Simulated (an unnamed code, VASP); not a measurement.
Ni: VASP beside the unnamed code

The input INCAR:

```
SYSTEM = Ni
PREC     = Accurate       ! precision mode
ENCUT    = 520            ! plane-wave cutoff, eV
EDIFF    = 1E-6           ! SCF threshold, eV
ISMEAR   = -1             ! smearing method
SIGMA    = 0.05           ! smearing width, eV
LREAL    = .False.        ! projectors in reciprocal space
LASPH    = .True.         ! aspherical terms in the spheres
NELM     = 150            ! most SCF steps
ALGO     = Normal         ! electronic algorithm
ISIF     = 2              ! what is computed and relaxed
LWAVE    = .False.        ! write WAVECAR
LCHARG   = .False.        ! write CHGCAR
ISPIN    = 2              ! spin polarisation
MAGMOM   = -0.579 -0.579 -0.595 -0.595 ! initial moments
LORBIT   = 11             ! projections on sites
LMAXMIX  = 4              ! l up to which the mixer works
GGA      = CA             ! functional
NBANDS   = 32             ! bands
```

File KPOINTS:

```
regular mesh
0
Gamma
  20 20 6
  0 0 0
```

The input POSCAR:

```
Ni
1.0
    2.4182791200      0.0000000000      0.0000000000
   -1.2091395600      2.0942911514      0.0000000000
    0.0000000000      0.0000000000      7.9286053812
Ni
4
Direct
    0.0000000000      0.0000000000      1.0000000000
    0.0000000000      0.0000000000      0.5000000000
    0.3333333333      0.6666666667      0.2500000000
    0.6666666667      0.3333333333      0.7500000000
```

Input for the unnamed code:

```yaml
crystal:
  lattice:
    - [2.41827912, 0.0, 0.0]
    - [-1.20913956, 2.0942911514, 0.0]
    - [0.0, 0.0, 7.9286053812]
  atoms:
    - { symbol: Ni, position: [0.0, 0.0, 1.0], spin: -0.579 }
    - { symbol: Ni, position: [0.0, 0.0, 0.5], spin: -0.579 }
    - { symbol: Ni, position: [0.3333333333, 0.6666666667, 0.25], spin: -0.595 }
    - { symbol: Ni, position: [0.6666666667, 0.3333333333, 0.75], spin: -0.595 }
hamiltonian:
  xc: lda
  pseudopotentials:
    kind: paw
    paw:
      Ni: "pseudopotentials/Ni.paw"
basis:
  ecutwfc: 420
  fft_grid_basis: typed
kpoints:
  mp_grid: { grid: [20, 20, 6], shift: [0, 0, 0] }
magnetization:
  spin_polarized: true
scf:
  occupations: { method: fermi_dirac, width: 0.05 }
output:
  write_density: true
  write_potential: true
  elf: true
  volumetric_format: npy
```

Alike in both runs: task single point; functional LDA; k mesh 20 × 20 × 6; occupations fermi-dirac, width 0.05 eV; collinear spin.

|  | VASP | unnamed code |
| --- | --- | --- |
| version | VASP 6.6.1 | unnamed code |
| potentials or method | VASP PAW LDA potentials, release 64 (Ni) | plane waves (420 eV) with PAW, scalar-relativistic |
| plane-wave cutoff (eV) | 520 | 420 |
| valence electrons in the cell | 40 | 72 |

```tsv
	VASP	unnamed code	unnamed code less VASP
net moment per atom (μB)	0.58	0.60	+0.018
size of the moment on the site where the two differ most (μB)	0.58	0.63	+0.045
```

The unnamed code warns that its potentials were made for another functional, while VASP's fit it. LDA's correlation is that of Perdew and Zunger in VASP and of Perdew and Wang (1992) in the unnamed code. Site moments also hang on the region over which each program counts them. VASP's potentials hold 40 valence electrons a cell and the unnamed code's 72, so a difference there can come from the potentials and not from the codes.
